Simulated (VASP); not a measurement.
# MnSb (Pm-3m) in VASP: a series of runs

MnSb is run at these levels: PBE; tasks: single point.

All numbers are computed with VASP 6.6.1; they aren't measurements. Logs are shortened: lines on timing, memory, paths and dates and some standing lists are left out, and cuts for length are marked.

## 1. The cell of the first run

It takes space group Pm-3m (No. 221, cubic). The conventional cell has a = 3.364 Å, b = 3.364 Å, c = 3.364 Å, α = 90.00°, β = 90.00°, γ = 90.00°. Mn (site symmetry m-3m) has 8 Sb at 2.91 Å and 6 Mn at 3.36 Å within 3.8 Å. Sb (site symmetry m-3m) has 8 Mn at 2.91 Å and 6 Sb at 3.36 Å within 3.8 Å.

## 2. Single point, PBE

Input file INCAR:

```
SYSTEM = MnSb
PREC = Accurate
ENCUT = 520
EDIFF = 1E-6
ISMEAR = 0
SIGMA = 0.1
LREAL = .FALSE.
LASPH = .TRUE.
NELM = 80
ALGO = Normal
ISIF = 2
LWAVE = .FALSE.
LCHARG = .FALSE.
GGA = PE
NBANDS = 16
```

Input file KPOINTS:

```
Automatic mesh
0
G
  12 12 12
  0 0 0
```

Input file POSCAR:

```
MnSb
1.0
    3.3636440039      0.0000000000      0.0000000000
    0.0000000000      3.3636440039      0.0000000000
    0.0000000000      0.0000000000      3.3636440039
Mn Sb
1 1
Direct
    0.0000000000      0.0000000000      0.0000000000
    0.5000000000      0.5000000000      0.5000000000
```

Potentials or basis: VASP PAW PBE potentials, release 64 (Mn_pv, Sb).

The run is started by

```console
> cat potpaw_PBE.64/Mn_pv/POTCAR potpaw_PBE.64/Sb/POTCAR > POTCAR
> mpirun -np 1 vasp_std > vasp.out
```

OUTCAR:

```text
SYSTEM = MnSb
   PREC = Accurate
   ENCUT = 520
   EDIFF = 1E-6
   ISMEAR = 0
   LREAL = .FALSE.
   LASPH = .TRUE.
   NELM = 80
   ISIF = 2
   GGA = PE

 ion  position               nearest neighbor table
   1  0.000  0.000  0.000-   2 2.91   2 2.91   2 2.91   2 2.91   2 2.91   2 2.91   2 2.91   2 2.91

   2  0.500  0.500  0.500-   1 2.91   1 2.91   1 2.91   1 2.91   1 2.91   1 2.91   1 2.91   1 2.91

  LATTYP: Found a simple cubic cell.
 ALAT       =     3.3636440039

  Lattice vectors:

 A1 = (   3.3636440039,   0.0000000000,   0.0000000000)
 A2 = (   0.0000000000,   3.3636440039,   0.0000000000)
 A3 = (   0.0000000000,   0.0000000000,   3.3636440039)

Analysis of symmetry for initial positions (statically):
=====================================================================
 Subroutine PRICEL returns:
 Original cell was already a primitive cell.

 Routine SETGRP: Setting up the symmetry group for a
 simple cubic supercell.

 Subroutine GETGRP returns: Found 48 space group operations
 (whereof 48 operations were pure point group operations)
 out of a pool of 48 trial point group operations.

The static configuration has the point symmetry O_h .

Analysis of symmetry for dynamics (positions and initial velocities):
=====================================================================
 Subroutine PRICEL returns:
 Original cell was already a primitive cell.

 Routine SETGRP: Setting up the symmetry group for a
 simple cubic supercell.

 Subroutine GETGRP returns: Found 48 space group operations
 (whereof 48 operations were pure point group operations)
 out of a pool of 48 trial point group operations.

The dynamic configuration has the point symmetry O_h .

 Subroutine INISYM returns: Found 48 space group operations
 (whereof 48 operations are pure point group operations),
 and found     1 'primitive' translations

----------------------------------------------------------------------------------------

                                     Primitive cell

  volume of cell :      38.0566

  direct lattice vectors                    reciprocal lattice vectors
     3.363644004  0.000000000  0.000000000     0.297296622  0.000000000  0.000000000
     0.000000000  3.363644004  0.000000000     0.000000000  0.297296622  0.000000000
     0.000000000  0.000000000  3.363644004     0.000000000  0.000000000  0.297296622

  length of vectors
     3.363644004  3.363644004  3.363644004     0.297296622  0.297296622  0.297296622

  position of ions in fractional coordinates (direct lattice)
     0.000000000  0.000000000  0.000000000
     0.500000000  0.500000000  0.500000000

  ion indices of the primitive-cell ions
   primitive index   ion index
                 1           1
                 2           2

----------------------------------------------------------------------------------------

 KPOINTS: Automatic mesh

Automatic generation of k-mesh.
 Grid dimensions read from file:
 generate k-points for:   12   12   12

 Generating k-lattice:

  Cartesian coordinates                     Fractional coordinates (reciprocal lattice)
     0.024774719  0.000000000  0.000000000     0.083333333  0.000000000  0.000000000
     0.000000000  0.024774719  0.000000000     0.000000000  0.083333333  0.000000000
     0.000000000  0.000000000  0.024774719     0.000000000  0.000000000  0.083333333

  Length of vectors
     0.024774719  0.024774719  0.024774719

  Shift w.r.t. Gamma in fractional coordinates (k-lattice)
     0.000000000  0.000000000  0.000000000

 Subroutine IBZKPT returns following result:
 ===========================================

 Found     84 irreducible k-points:

 Following reciprocal coordinates:
            Coordinates               Weight
  0.000000  0.000000  0.000000      1.000000
  0.083333  0.000000  0.000000      6.000000
  0.166667  0.000000  0.000000      6.000000
  0.250000  0.000000  0.000000      6.000000
  0.333333  0.000000  0.000000      6.000000
  0.416667  0.000000  0.000000      6.000000
[... 16 lines left out ...]
  0.333333  0.333333  0.000000     12.000000
  0.416667  0.333333  0.000000     24.000000
 [... further k-points ...]
   k-points           NKPTS =     84   k-points in BZ     NKDIM =     84   number of bands    NBANDS=     16
   number of dos      NEDOS =    301   number of ions     NIONS =      2
   total plane-waves  NPLWV =  21952
   dimension x,y,z NGX =    28 NGY =   28 NGZ =   28
   dimension x,y,z NGXF=    56 NGYF=   56 NGZF=   56
   ions per type =               1   1
   NGX,Y,Z   is equivalent  to a cutoff of  13.84, 13.84, 13.84 a.u.
   NGXF,Y,Z  is equivalent  to a cutoff of  27.68, 27.68, 27.68 a.u.
 SYSTEM =  MnSb
   PREC   = accura    normal or accurate (medium, high low for compatibility)
   ISTART =      0    job   : 0-new  1-cont  2-samecut
   ICHARG =      2    charge: 1-file 2-atom 10-const
   ISPIN  =      1    spin polarized calculation?
   LNONCOLLINEAR =      F non collinear calculations
   LSORBIT =      F    spin-orbit coupling
   LASPH  =      T    aspherical Exc in radial PAW
   ENCUT  =  520.0 eV  38.22 Ry    6.18 a.u.   6.25  6.25  6.25*2*pi/ulx,y,z
   NELM   =     80;   NELMIN=  2; NELMDL= -5     # of ELM steps
   EDIFF  = 0.1E-05   stopping-criterion for ELM
   LREAL  =      F    real-space projection
   EDIFFG = 0.1E-04   stopping-criterion for IOM
   NSW    =      0    number of steps for IOM
   IBRION =     -1    ionic relax: 0-MD 1-quasi-New 2-CG
   NFREE  =      0    steps in history (QN), initial steepest desc. (CG)
   ISIF   =      2    stress and relaxation
   ISYM   =      2    0-nonsym 1-usesym 2-fastsym
   POTIM  = 0.5000    time-step for ionic-motion
   TEBEG  =    0.0;   TEEND  =   0.0 temperature during run
   PSTRESS=    0.0 pullay stress
   NELECT =      18.0000    total number of electrons
   NUPDOWN=      -1.0000    fix difference up-down
   EMIN   =  10.00;   EMAX   =-10.00  energy-range for DOS
   EFERMI =   0.00;   METHOD = LEGACY
   ISMEAR =     0;   SIGMA  =   0.10  broadening in eV -4-tet -1-fermi 0-gaus
   EFERMI_NEDOS =   21; number of points for ismear=-14 and -15
   IALGO  =     38    algorithm
   IMIX   =      4    mixing-type and parameters
     AMIX     =   0.40;   BMIX     =  1.00
     AMIX_MAG =   1.60;   BMIX_MAG =  1.00
  volume/ion in A,a.u.               =      19.03       128.41
  Fermi-wavevector in a.u.,A,eV,Ry     =   1.275525  2.410393 22.136189  1.626964
  Thomas-Fermi vector in A             =   2.408232
   LORBIT       =      0    0 simple, 1 ext, 2 COOP (PROOUT), +10 PAW based schemes
   GGA     = PE    functional components
   LHFCALC =     F    Hartree Fock is set to
   AEXX    =    0.0000 exact exchange contribution
   IVDW    =     0    specifies the selected vdW correction
   LEPSILON=     F    determine dielectric tensor
   LRPA    =     F    only Hartree local field effects (RPA)
 non-spin polarized calculation
 Gauss-broadening in eV      SIGMA  =   0.10
  energy-cutoff  :      520.00
  volume of cell :       38.06
 maximum number of plane-waves:      1064
 NGX is ok and might be reduce to    28
   NGX = 13   NGY = 13   NGZ = 13

 number of electron      17.9999991 magnetization

 Free energy of the ion-electron system (eV)
  ---------------------------------------------------
  ext. energy  EPLUGINS =         0.00000000
  ---------------------------------------------------
  free energy    TOTEN  =       -11.90656732 eV

  energy without entropy =      -11.89343305  energy(sigma->0) =      -11.90000019

 E-fermi :   8.9521     XC(G=0): -11.3808

 val. band max:        8.9514223921   @ k =   0.4167   0.0000   0.0000
 cond. band min:       8.9527752086   @ k =   0.5000   0.0000   0.0000
 fundamental gap:      0.0013528164
 Fermi energy:         8.9521342826

 k-point     1 :       0.0000    0.0000    0.0000
  band No.  band energies     occupation
      1     -38.6152      2.00000
      2     -38.6152      2.00000
      3     -38.6152      2.00000
      4      -3.3191      2.00000
      5       7.4916      2.00000
      6       7.4916      2.00000
[... 8 lines left out ...]
     15      16.0029      0.00000
     16      24.2351      0.00000

 k-point     2 :       0.0833    0.0000    0.0000
  band No.  band energies     occupation
      1     -38.6162      2.00000
      2     -38.6151      2.00000
      3     -38.6151      2.00000
      4      -3.2321      2.00000
      5       7.2865      2.00000
      6       7.5114      2.00000
[... 8 lines left out ...]
     15      16.5023      0.00000
     16      22.9422      0.00000

 k-point     3 :       0.1667    0.0000    0.0000
  band No.  band energies     occupation
      1     -38.6191      2.00000
      2     -38.6148      2.00000
      3     -38.6148      2.00000
      4      -2.9751      2.00000
      5       6.4469      2.00000
      6       7.5663      2.00000
[... 8 lines left out ...]
     15      18.0338      0.00000
     16      21.3683      0.00000

 k-point     4 :       0.2500    0.0000    0.0000
  band No.  band energies     occupation
      1     -38.6230      2.00000
      2     -38.6144      2.00000
      3     -38.6144      2.00000
      4      -2.5639      2.00000
      5       5.1401      2.00000
      6       7.6435      2.00000
[... 8 lines left out ...]
     15      19.8624      0.00000
     16      19.8625      0.00000
[... 324 lines left out ...]
 k-point    22 :       0.5000    0.2500    0.0000
  band No.  band energies     occupation
      1     -38.6299      2.00000
      2     -38.6214      2.00000
      3     -38.6132      2.00000
      4      -0.6592      2.00000
      5       3.1937      2.00000
      6       6.4678      2.00000
[... 8 lines left out ...]
     15      17.9964      0.00000
     16      18.8101      0.00000

 k-point    23 :       0.3333    0.3333    0.0000
  band No.  band energies     occupation
      1     -38.6257      2.00000
      2     -38.6256      2.00000
      3     -38.6132      2.00000
      4      -0.9011      2.00000
      5       4.7755      2.00000
      6       5.1899      2.00000
[... 8 lines left out ...]
     15      19.0334      0.00000
     16      19.4713      0.00000

 k-point    24 :       0.4167    0.3333    0.0000
  band No.  band energies     occupation
      1     -38.6285      2.00000
      2     -38.6254      2.00000
      3     -38.6130      2.00000
      4      -0.4611      2.00000
      5       4.0953      2.00000
      6       5.4350      2.00000
[... 8 lines left out ...]
     15      18.8922      0.00000
     16      18.9775      0.00000

 [... further k-points ...]

------------------------ aborting loop because EDIFF is reached ----------------------------------------

  FORCE on cell =-STRESS in cart. coord.  units (eV):
  Direction    XX          YY          ZZ          XY          YZ          ZX
  --------------------------------------------------------------------------------------
  -------------------------------------------------------------------------------------
  Total       -3.9945901     -3.9945901     -3.9945901     -0.0000000      0.0000000     -0.0000000
  in kB     -168.1716264   -168.1716264   -168.1716264     -0.0000000      0.0000000     -0.0000000
  external PRESSURE =    -168.1716264 kB  Pullay stress =       0.0000000 kB

 VOLUME and BASIS-vectors are now :
 -----------------------------------------------------------------------------
  energy-cutoff  :      520.00
  volume of cell :       38.06
      direct lattice vectors                 reciprocal lattice vectors
     3.363644004  0.000000000  0.000000000     0.297296622  0.000000000  0.000000000
     0.000000000  3.363644004  0.000000000     0.000000000  0.297296622  0.000000000
     0.000000000  0.000000000  3.363644004     0.000000000  0.000000000  0.297296622

 POSITION                                       TOTAL-FORCE (eV/Angst)
 -----------------------------------------------------------------------------------
      0.00000      0.00000      0.00000         0.000000      0.000000      0.000000
      1.68182      1.68182      1.68182         0.000000      0.000000      0.000000
 -----------------------------------------------------------------------------------
    total drift:                               -0.000000     -0.000000     -0.000000

  FREE ENERGIE OF THE ION-ELECTRON SYSTEM (eV)
  ---------------------------------------------------
  free  energy   TOTEN  =       -11.9065673188 eV

  energy  without entropy=      -11.8934330547  energy(sigma->0) =      -11.90000019
```

Run time: 47 s. Hardware: 1 thread of Intel Xeon Platinum 8259CL at 2.50GHz (Skylake/Cascade Lake), shared host; peak memory 0.2 GiB.

Results:

- Free energy: -11.9066 eV
- Pressure: -16.8 GPa
- Band gap on the k mesh: zero (bands 9 and 10 overlap by 0.69 eV)

Caveat: the cell stands under tension; spin-orbit coupling is left out, which moves the levels of the heavy elements; the run has no spin polarisation.

## 3. Single point, PBE

This run uses another cell than the first one, of 19.79 Å³/atom.

Input file INCAR:

```
SYSTEM = MnSb
ALGO     = Normal         ! electronic algorithm
EDIFF    = 1E-6           ! SCF threshold, eV
ENCUT    = 520            ! plane-wave cutoff, eV
GGA      = PE             ! functional
ISIF     = 2              ! what is computed and relaxed
ISMEAR   = 0              ! smearing method
LASPH    = .True.         ! aspherical terms in the spheres
LCHARG   = .False.        ! write CHGCAR
LREAL    = .False.        ! projectors in reciprocal space
LWAVE    = .False.        ! write WAVECAR
NBANDS   = 16             ! bands
NELM     = 80             ! most SCF steps
PREC     = Accurate       ! precision mode
SIGMA    = 0.1            ! smearing width, eV
```

Input file KPOINTS:

```
k-points
0
Gamma
  12 12 12
  0 0 0
```

Input file POSCAR:

```
MnSb
1.0
    3.4079075536      0.0000000000      0.0000000000
    0.0000000000      3.4079075536      0.0000000000
    0.0000000000      0.0000000000      3.4079075536
Mn Sb
1 1
Direct
    0.0000000000      0.0000000000      0.0000000000
    0.5000000000      0.5000000000      0.5000000000
```

Potentials or basis: VASP PAW PBE potentials, release 64 (Mn_pv, Sb).

The run is started by

```console
> cat potpaw_PBE.64/Mn_pv/POTCAR potpaw_PBE.64/Sb/POTCAR > POTCAR
> mpirun -np 1 vasp_std > vasp.out
```

It took 45 s on 1 thread of Intel Xeon Platinum 8259CL at 2.50GHz (Skylake/Cascade Lake), shared host; peak memory 0.19 GiB.

The run converged. Its results:

```
Free energy            : -11.7384 eV
Pressure               : -18.5 GPa
Band gap on the k mesh : zero (bands 9 and 10 overlap by 0.64 eV)
```

Levels at points of the mesh, in eV from the Fermi level:
```
           k point  band 6  band 7  band 8  band 9  band 10  band 11  band 12  band 13
(0.00, 0.00, 0.00)   -1.36   -0.02   -0.02   -0.02     0.96     0.96     0.96     4.37
(0.50, 0.00, 0.00)   -1.18   -1.18   -1.06    0.01     0.46     4.41     4.41     6.60
(0.50, 0.50, 0.00)   -4.18   -1.71   -0.43   -0.43     0.41     0.53     1.65     4.05
(0.50, 0.50, 0.50)   -3.88   -3.88    0.44    0.44     1.93     1.93     1.93     2.28
```

Caveat: the cell stands under tension; spin-orbit coupling is left out, which moves the levels of the heavy elements; the run has no spin polarisation. Spin polarisation is off, so any magnetic state and its effect on volume and gap are missing.

[end of part 1 of 2]

The gap in the log of VASP goes by the Fermi energy; the results here count the filled bands.